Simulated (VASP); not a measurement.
Input of a VASP 6.6.1 run:

The input INCAR:

```
SYSTEM = SbSe5
ALGO = Normal
EDIFF = 1E-6
ENCUT = 500
GGA = PE
GGA_COMPAT = .False.
ISIF = 2
ISMEAR = 0
LASPH = .True.
LCHARG = .False.
LREAL = .False.
LWAVE = .False.
NBANDS = 26
NELM = 120
PREC = Accurate
SIGMA = 0.2
```

KPOINTS

```
k-points
0
Gamma
  4 4 3
  0 0 0
```

POSCAR

```
SbSe5
1.0
    6.1222352889      0.0000000000      0.0000000000
   -3.0611176444      5.3020112881      0.0000000000
    0.0000000000      0.0000000000      5.6139388100
Sb Se
1 5
Direct
    0.0000000000      0.0000000000      0.0000000000
    0.5000000000      0.0000000000      0.0000000000
    0.0000000000      0.5000000000      0.0000000000
    0.5000000000      0.5000000000      0.0000000000
    0.3333333333      0.6666666667      0.3441714009
    0.6666666667      0.3333333333      0.6558285991
```

Potentials or basis: VASP PAW PBE potentials, release 64 (Sb, Se).

Command:

```console
$ cat potpaw_PBE.64/Sb/POTCAR potpaw_PBE.64/Se/POTCAR > POTCAR
$ mpirun -np 1 vasp_std > vasp.out
```

(1) Estimate the band gap on the k mesh.

(2) Estimate the largest force.

(3) Predict the pressure.

Results:

(1) zero (an odd number of electrons rules out a gap without spin polarisation).

(2) 0.087 eV/Å.

(3) 0.2 GPa.

Caveat: the k points lie up to 0.37 Å⁻¹ apart, too coarse for converged energies and pressures of a metal; spin-orbit coupling is left out, which moves the levels of the heavy elements; an odd number of electrons without spin polarisation forces a metal; a magnetic or distorted state may lie lower.

Cost: the PBE single point behind this (6 atoms in its input) took 44 s on one MPI rank of Intel Xeon 8481C. The host was shared with other jobs, which can slow a run.
